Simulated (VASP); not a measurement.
# CoBi7Te12 (Cm) in VASP: single point with PBEsol+U

Aim: the single point of CoBi7Te12 with PBEsol+U.

All numbers are computed with VASP 6.6.1; they aren't measurements. Logs are shortened: lines on timing, memory, paths and dates and some standing lists are left out, and cuts for length are marked.

### 1 The cell of the first run

The structure is monoclinic, space group Cm (No. 8). Conventional cell: a = 15.225 Å, b = 8.790 Å, c = 10.459 Å, α = 90.00°, β = 104.04°, γ = 90.00°. Within 3.5 Å of Co (site symmetry m) lie 6 Te at 2.68 to 3.32 Å. Within 4.0 Å of Bi (site symmetry 1) lie 6 Te at 3.04 to 3.29 Å. Bi (site symmetry m) has 6 Te at 3.06 to 3.26 Å within 4.0 Å. Bi (site symmetry m) has 6 Te at 3.07 to 3.23 Å within 4.0 Å. Within 4.0 Å of Bi (site symmetry 1) lie 6 Te at 3.06 to 3.25 Å. Bi (site symmetry m) has 6 Te at 2.99 to 3.66 Å within 3.9 Å. Within 4.2 Å of Te (site symmetry m) lie 5 Bi at 3.16 to 3.23 Å and 1 Co at 3.32 Å and 4 Te at 4.18 to 4.20 Å. Within 3.9 Å of Te (site symmetry 1) lie 1 Co at 2.72 Å and 5 Bi at 3.20 to 3.66 Å and 2 Te at 3.83 to 3.86 Å.

### 2 Single point, PBEsol+U

INCAR reads:

```
  PREC = Accurate
  ENCUT = 600
  EDIFF = 1E-6
  ISMEAR = 0
  SIGMA = 0.05
  LREAL = F
  LASPH = T
  NELM = 200
  ALGO = Normal
  ISIF = 2
  LWAVE = F
  LCHARG = F
  LMAXMIX = 4
  LDAU = T
  LDAUTYPE = 2
  LDAUL = 2 -1 -1
  LDAUU = 4 0 0
  LDAUJ = 0 0 0
  LDAUPRINT = 1
  GGA = PS
  NBANDS = 109
  GGA_COMPAT = F
  KPAR = 4
```

KPOINTS reads:

```
regular mesh
0
Gamma
  2 2 4
```

POSCAR reads:

```
CoBi7Te12
1.0
    4.3950000000      2.5374544000     20.2933333000
   -4.3950000000      2.5374544000     20.2933333000
    0.0000000000     -2.5374544000     10.1466667000
Co Bi Te
1 7 12
Direct
    0.2056435485      0.2056435485      0.3638107884
    0.2022711460      0.7038505315      0.3898356340
    0.7038505315      0.2022711460      0.3898356340
    0.7016329163      0.7016329163      0.3929420873
    0.2977906679      0.2977906679      0.6205941901
    0.2996396143      0.8037508830      0.5992270929
    0.8037508830      0.2996396143      0.5992270929
    0.8025640744      0.8025640744      0.5899999915
    0.9960135662      0.9960135662      0.0139978464
    0.0239692408      0.4628913689      0.0507194410
    0.4628913689      0.0239692408      0.0507194410
    0.4999508950      0.4999508950      0.0015879623
    0.3861982060      0.3861982060      0.8107381309
    0.3668268284      0.9400749816      0.7219907713
    0.9400749816      0.3668268284      0.7219907713
    0.8953857511      0.8953857511      0.7889531523
    0.1054231535      0.1054231535      0.2100562409
    0.1023910583      0.6033052284      0.2261630954
    0.6033052284      0.1023910583      0.2261630954
    0.6004263401      0.6004263401      0.2314475408
```

Potentials or basis: VASP PAW PBE potentials, release 64 (Co, Bi_d, Te).

Run with:

```
> cat potpaw_PBE.64/Co/POTCAR potpaw_PBE.64/Bi_d/POTCAR potpaw_PBE.64/Te/POTCAR > POTCAR
> mpirun -np 4 vasp_std > vasp.out
```

OUTCAR:

```text
PREC = Accurate
   ENCUT = 600
   EDIFF = 1E-6
   ISMEAR = 0
   LREAL = F
   LASPH = T
   NELM = 200
   ISIF = 2
   GGA = PS

 ion  position               nearest neighbor table
   1  0.206  0.206  0.364-  14 2.68  15 2.68  10 2.72  11 2.72  13 2.89   9 3.32
   2  0.202  0.704  0.390-  13 3.04  14 3.05  16 3.07   9 3.23  12 3.24  10 3.29
   3  0.704  0.202  0.390-  13 3.04  15 3.05  16 3.07   9 3.23  12 3.24  11 3.29
   4  0.702  0.702  0.393-  16 3.06  15 3.07  14 3.07  11 3.23  10 3.23  12 3.26
   5  0.298  0.298  0.621-  17 3.07  18 3.10  19 3.10  10 3.20  11 3.20  12 3.23
   6  0.300  0.804  0.599-  20 3.06  17 3.08  18 3.11   9 3.21  12 3.24  11 3.25
   7  0.804  0.300  0.599-  20 3.06  17 3.08  19 3.11   9 3.21  12 3.24  10 3.25
   8  0.803  0.803  0.590-  18 2.99  19 2.99  20 3.15   9 3.16  11 3.66  10 3.66
   9  0.996  0.996  0.014-   8 3.16   6 3.21   7 3.21   2 3.23   3 3.23   1 3.32
  10  0.024  0.463  0.051-   1 2.72   5 3.20   4 3.23   7 3.25   2 3.29   8 3.66
  11  0.463  0.024  0.051-   1 2.72   5 3.20   4 3.23   6 3.25   3 3.29   8 3.66
  12  0.500  0.500  0.002-   5 3.23   6 3.24   7 3.24   2 3.24   3 3.24   4 3.26
  13  0.386  0.386  0.811-   1 2.89   2 3.04   3 3.04
  14  0.367  0.940  0.722-   1 2.68   2 3.05   4 3.07
  15  0.940  0.367  0.722-   1 2.68   3 3.05   4 3.07
  16  0.895  0.895  0.789-   4 3.06   2 3.07   3 3.07  17 3.67
  17  0.105  0.105  0.210-   5 3.07   7 3.08   6 3.08  16 3.67
  18  0.102  0.603  0.226-   8 2.99   5 3.10   6 3.11
  19  0.603  0.102  0.226-   8 2.99   5 3.10   7 3.11
  20  0.600  0.600  0.231-   6 3.06   7 3.06   8 3.15

  LATTYP: Found a base centered monoclinic cell.
 ALAT       =    15.2247264000
 B/A-ratio  =     0.5773502767
 C/A-ratio  =     0.6869834927
 COS(beta)  =    -0.2426065214

  Lattice vectors:

 A1 = (   4.3950000000,   7.6123632000,  -0.0000001000)
 A2 = (  -4.3950000000,   7.6123632000,  -0.0000001000)
 A3 = (   0.0000000000,  -2.5374544000,  10.1466667000)

Analysis of symmetry for initial positions (statically):
=====================================================================
 Subroutine PRICEL returns:
 Original cell was already a primitive cell.

 Routine SETGRP: Setting up the symmetry group for a
 base centered monoclinic supercell.

 Subroutine GETGRP returns: Found  2 space group operations
 (whereof  2 operations were pure point group operations)
 out of a pool of  4 trial point group operations.

The static configuration has the point symmetry C_1h.

Analysis of symmetry for dynamics (positions and initial velocities):
=====================================================================
 Subroutine PRICEL returns:
 Original cell was already a primitive cell.

 Routine SETGRP: Setting up the symmetry group for a
 base centered monoclinic supercell.

 Subroutine GETGRP returns: Found  2 space group operations
 (whereof  2 operations were pure point group operations)
 out of a pool of  4 trial point group operations.

The dynamic configuration has the point symmetry C_1h.

 Subroutine INISYM returns: Found  2 space group operations
 (whereof  2 operations are pure point group operations),
 and found     1 'primitive' translations

----------------------------------------------------------------------------------------

                                     Primitive cell

  volume of cell :     678.9406

  direct lattice vectors                    reciprocal lattice vectors
     4.395000000  2.537454400 20.293333300     0.113765643  0.065682626  0.016425756
    -4.395000000  2.537454400 20.293333300    -0.113765643  0.065682626  0.016425756
     0.000000000 -2.537454400 10.146666700     0.000000000 -0.262730501  0.032851511

  length of vectors
    20.918271350 20.918271350 10.459135717     0.132388195  0.132388195  0.264776392

  position of ions in fractional coordinates (direct lattice)
     0.205643548  0.205643548  0.363810788
     0.202271146  0.703850532  0.389835634
     0.703850532  0.202271146  0.389835634
     0.701632916  0.701632916  0.392942087
     0.297790668  0.297790668  0.620594190
     0.299639614  0.803750883  0.599227093
[... 12 lines left out ...]
     0.603305228  0.102391058  0.226163095
     0.600426340  0.600426340  0.231447541

  ion indices of the primitive-cell ions
[... 74 lines left out ...]
  0.500000  0.500000  0.250000      2.000000
  0.000000  0.000000  0.500000      1.000000
  0.500000  0.000000  0.500000      2.000000
  0.500000  0.500000  0.500000      1.000000
   k-points           NKPTS =      9   k-points in BZ     NKDIM =      9   number of bands    NBANDS=    109
   number of dos      NEDOS =    301   number of ions     NIONS =     20
   total plane-waves  NPLWV = ******
   dimension x,y,z NGX =   168 NGY =  168 NGZ =   84
   dimension x,y,z NGXF=   336 NGYF=  336 NGZF=  168
   ions per type =               1   7  12
   NGX,Y,Z   is equivalent  to a cutoff of  13.35, 13.35, 13.35 a.u.
   NGXF,Y,Z  is equivalent  to a cutoff of  26.70, 26.70, 26.70 a.u.
 SYSTEM =  unknown system
   PREC   = accura    normal or accurate (medium, high low for compatibility)
   ISTART =      0    job   : 0-new  1-cont  2-samecut
   ICHARG =      2    charge: 1-file 2-atom 10-const
   ISPIN  =      1    spin polarized calculation?
   LNONCOLLINEAR =      F non collinear calculations
   LSORBIT =      F    spin-orbit coupling
   LASPH  =      T    aspherical Exc in radial PAW
   ENCUT  =  600.0 eV  44.10 Ry    6.64 a.u.  41.78 41.78 20.89*2*pi/ulx,y,z
   NELM   =    200;   NELMIN=  2; NELMDL= -5     # of ELM steps
   EDIFF  = 0.1E-05   stopping-criterion for ELM
   LREAL  =      F    real-space projection
   EDIFFG = 0.1E-04   stopping-criterion for IOM
   NSW    =      0    number of steps for IOM
   IBRION =     -1    ionic relax: 0-MD 1-quasi-New 2-CG
   NFREE  =      0    steps in history (QN), initial steepest desc. (CG)
   ISIF   =      2    stress and relaxation
   ISYM   =      2    0-nonsym 1-usesym 2-fastsym
   POTIM  = 0.5000    time-step for ionic-motion
   TEBEG  =    0.0;   TEEND  =   0.0 temperature during run
   PSTRESS=    0.0 pullay stress
   NELECT =     186.0000    total number of electrons
   NUPDOWN=      -1.0000    fix difference up-down
   EMIN   =  10.00;   EMAX   =-10.00  energy-range for DOS
   EFERMI =   0.00;   METHOD = LEGACY
   ISMEAR =     0;   SIGMA  =   0.05  broadening in eV -4-tet -1-fermi 0-gaus
   EFERMI_NEDOS =   21; number of points for ismear=-14 and -15
   IALGO  =     38    algorithm
   IMIX   =      4    mixing-type and parameters
     AMIX     =   0.40;   BMIX     =  1.00
     AMIX_MAG =   1.60;   BMIX_MAG =  1.00
  volume/ion in A,a.u.               =      33.95       229.09
  Fermi-wavevector in a.u.,A,eV,Ry     =   1.063250  2.009250 15.381382  1.130500
  Thomas-Fermi vector in A             =   2.198728
   LORBIT       =      0    0 simple, 1 ext, 2 COOP (PROOUT), +10 PAW based schemes
 LDA+U is selected, type is set to LDAUTYPE =  2
   angular momentum for each species LDAUL =     2   -1   -1
   U (eV)           for each species LDAUU =   4.0  0.0  0.0
   J (eV)           for each species LDAUJ =   0.0  0.0  0.0
   GGA     = PS    functional components
   LHFCALC =     F    Hartree Fock is set to
   AEXX    =    0.0000 exact exchange contribution
   IVDW    =     0    specifies the selected vdW correction
   LEPSILON=     F    determine dielectric tensor
   LRPA    =     F    only Hartree local field effects (RPA)
 non-spin polarized calculation
 Gauss-broadening in eV      SIGMA  =   0.05
  energy-cutoff  :      600.00
  volume of cell :      678.94
 maximum number of plane-waves:     22730
 NGX is ok and might be reduce to   168

atom =   1  type =  1  l = 2

 onsite density matrix

spin component  1

  0.7798  0.0000  0.0000  0.2095  0.0000
  0.0000  0.5843  0.0010  0.0000  0.2353
  0.0000  0.0010  0.9286  0.0000  0.0024
  0.2095  0.0000  0.0000  0.6371  0.0000
  0.0000  0.2353  0.0024  0.0000  0.7641

spin component  2

  0.7798  0.0000  0.0000  0.2095  0.0000
  0.0000  0.5843  0.0010  0.0000  0.2353
  0.0000  0.0010  0.9286  0.0000  0.0024
  0.2095  0.0000  0.0000  0.6371  0.0000
  0.0000  0.2353  0.0024  0.0000  0.7641

 occupancies and eigenvectors

  o =  0.4223  v = -0.0000 -0.8237 -0.0010  0.0000  0.5670  0.0000  0.0000  0.0000  0.0000  0.0000      0.0000  0.0000  0.0000  0.0000  0.0000  0.0000  0.0000  0.0000  0.0000  0.0000
  o =  0.4223  v =  0.0000  0.0000  0.0000  0.0000  0.0000 -0.0000 -0.8237 -0.0010  0.0000  0.5670      0.0000  0.0000  0.0000  0.0000  0.0000  0.0000  0.0000  0.0000  0.0000  0.0000
  o =  0.4871  v =  0.0000  0.0000  0.0000  0.0000  0.0000  0.5820 -0.0000 -0.0000 -0.8132  0.0000      0.0000  0.0000  0.0000  0.0000  0.0000  0.0000  0.0000  0.0000  0.0000  0.0000
  o =  0.4871  v =  0.5820 -0.0000 -0.0000 -0.8132  0.0000  0.0000  0.0000  0.0000  0.0000  0.0000      0.0000  0.0000  0.0000  0.0000  0.0000  0.0000  0.0000  0.0000  0.0000  0.0000
  o =  0.9245  v =  0.0000  0.0000  0.0000  0.0000  0.0000 -0.0000  0.4827 -0.5257 -0.0000  0.7004      0.0000  0.0000  0.0000  0.0000  0.0000  0.0000  0.0000  0.0000  0.0000  0.0000
  o =  0.9245  v = -0.0000  0.4827 -0.5257 -0.0000  0.7004  0.0000  0.0000  0.0000  0.0000  0.0000      0.0000  0.0000  0.0000  0.0000  0.0000  0.0000  0.0000  0.0000  0.0000  0.0000
  o =  0.9298  v =  0.8132 -0.0000 -0.0000  0.5820 -0.0000  0.0000  0.0000  0.0000  0.0000  0.0000      0.0000  0.0000  0.0000  0.0000  0.0000  0.0000  0.0000  0.0000  0.0000  0.0000
  o =  0.9298  v =  0.0000  0.0000  0.0000  0.0000  0.0000  0.8132 -0.0000 -0.0000  0.5820 -0.0000      0.0000  0.0000  0.0000  0.0000  0.0000  0.0000  0.0000  0.0000  0.0000  0.0000
  o =  0.9302  v = -0.0000 -0.2974 -0.8506 -0.0000 -0.4335  0.0000  0.0000  0.0000  0.0000  0.0000      0.0000  0.0000  0.0000  0.0000  0.0000  0.0000  0.0000  0.0000  0.0000  0.0000
  o =  0.9302  v =  0.0000  0.0000  0.0000  0.0000  0.0000 -0.0000 -0.2974 -0.8506 -0.0000 -0.4335      0.0000  0.0000  0.0000  0.0000  0.0000  0.0000  0.0000  0.0000  0.0000  0.0000

 number of electron     186.0000001 magnetization

 Free energy of the ion-electron system (eV)
  ---------------------------------------------------
  ext. energy  EPLUGINS =         0.00000000
  ---------------------------------------------------
  free energy    TOTEN  =       -79.47904903 eV

  energy without entropy =      -79.47904887  energy(sigma->0) =      -79.47904895

 E-fermi :   5.6604     XC(G=0):  -9.3584

 val. band max:        5.5017800713   @ k =   0.0000   0.0000   0.0000
 cond. band min:       5.8257654251   @ k =   0.0000   0.0000   0.2500
 fundamental gap:      0.3239853538
 Fermi energy:         5.6604378127

 k-point     1 :       0.0000    0.0000    0.0000
  band No.  band energies     occupation
      1     -17.5270      2.00000
      2     -17.5150      2.00000
      3     -17.5064      2.00000
      4     -17.5025      2.00000
      5     -17.4996      2.00000
      6     -17.4501      2.00000
[... 961 lines left out ...]
    104       7.5191      0.00000
    105       7.5812      0.00000
 [bands above 105 left out]

------------------------ aborting loop because EDIFF is reached ----------------------------------------

  FORCE on cell =-STRESS in cart. coord.  units (eV):
  Direction    XX          YY          ZZ          XY          YZ          ZX
  --------------------------------------------------------------------------------------
  -------------------------------------------------------------------------------------
  Total       -7.8999645     -9.0998164     -7.6377107      0.0000000     -0.7682934      0.0000000
  in kB      -18.6424914    -21.4739255    -18.0236198      0.0000000     -1.8130338      0.0000000
  external PRESSURE =     -19.3800122 kB  Pullay stress =       0.0000000 kB

 VOLUME and BASIS-vectors are now :
 -----------------------------------------------------------------------------
  energy-cutoff  :      600.00
  volume of cell :      678.94
      direct lattice vectors                 reciprocal lattice vectors
     4.395000000  2.537454400 20.293333300     0.113765643  0.065682626  0.016425756
    -4.395000000  2.537454400 20.293333300    -0.113765643  0.065682626  0.016425756
     0.000000000 -2.537454400 10.146666700     0.000000000 -0.262730501  0.032851511

 POSITION                                       TOTAL-FORCE (eV/Angst)
 -----------------------------------------------------------------------------------
      0.00000      0.12047     12.03785        -0.000000      0.131593     -0.046831
     -2.20444      1.31005     22.34376        -0.092781      0.024824     -0.145533
      2.20444      1.31005     22.34376         0.092781      0.024824     -0.145533
      0.00000      2.56365     32.46399        -0.000000      0.012064     -0.025767
      0.00000     -0.06347     18.38329        -0.000000      0.039047      0.031806
     -2.21557      1.27929     28.47163         0.012458     -0.060736     -0.017583
[... 12 lines left out ...]
      2.20152      1.21679     16.61573         0.039064      0.059392      0.102445
      0.00000      2.45982     26.71772        -0.000000      0.019484     -0.000325
 -----------------------------------------------------------------------------------
    total drift:                               -0.000000      0.000297     -0.001024

  FREE ENERGIE OF THE ION-ELECTRON SYSTEM (eV)
  ---------------------------------------------------
  free  energy   TOTEN  =       -79.4790490252 eV

  energy  without entropy=      -79.4790488663  energy(sigma->0) =      -79.47904895
```

Run time: 32 min. Hardware: 4 MPI ranks of Intel Xeon Platinum 8375C at 2.90GHz (Ice Lake), shared host; peak memory 4 GiB.

What came out:

```
Free energy            : -79.4790 eV
Pressure               : -1.9 GPa
Largest force          : 0.828 eV/Å
Band gap on the k mesh : 0.32 eV (least direct gap 0.38 eV)
```

Forces in eV/Å, atoms in the order of the input:
```
Co   0.000  0.132 -0.047
Bi  -0.093  0.025 -0.146
Bi   0.093  0.025 -0.146
Bi   0.000  0.012 -0.026
Bi   0.000  0.039  0.032
Bi   0.012 -0.061 -0.018
Bi  -0.012 -0.061 -0.018
Bi   0.000 -0.050 -0.061
Te   0.000  0.243  0.229
Te   0.221 -0.054  0.217
Te  -0.221 -0.054  0.217
Te   0.000  0.007  0.003
Te   0.000 -0.760 -0.330
Te  -0.299  0.205 -0.074
Te   0.299  0.205 -0.074
Te   0.000  0.012 -0.021
Te   0.000 -0.002  0.055
Te  -0.039  0.059  0.102
Te   0.039  0.059  0.102
Te   0.000  0.019  0.000
```

Eigenvalues of the final occupation matrices:
```
    site  spin  trace               eigenvalues
site 1 d     1   3.69  0.42 0.49 0.92 0.93 0.93
site 1 d     2   3.69  0.42 0.49 0.92 0.93 0.93
```

Caveat: the PAW data sets were made with another functional, which shifts forces and pressure a little; spin-orbit coupling is left out, which moves the levels of the heavy elements; the U is typed as a test and isn't derived for this compound.
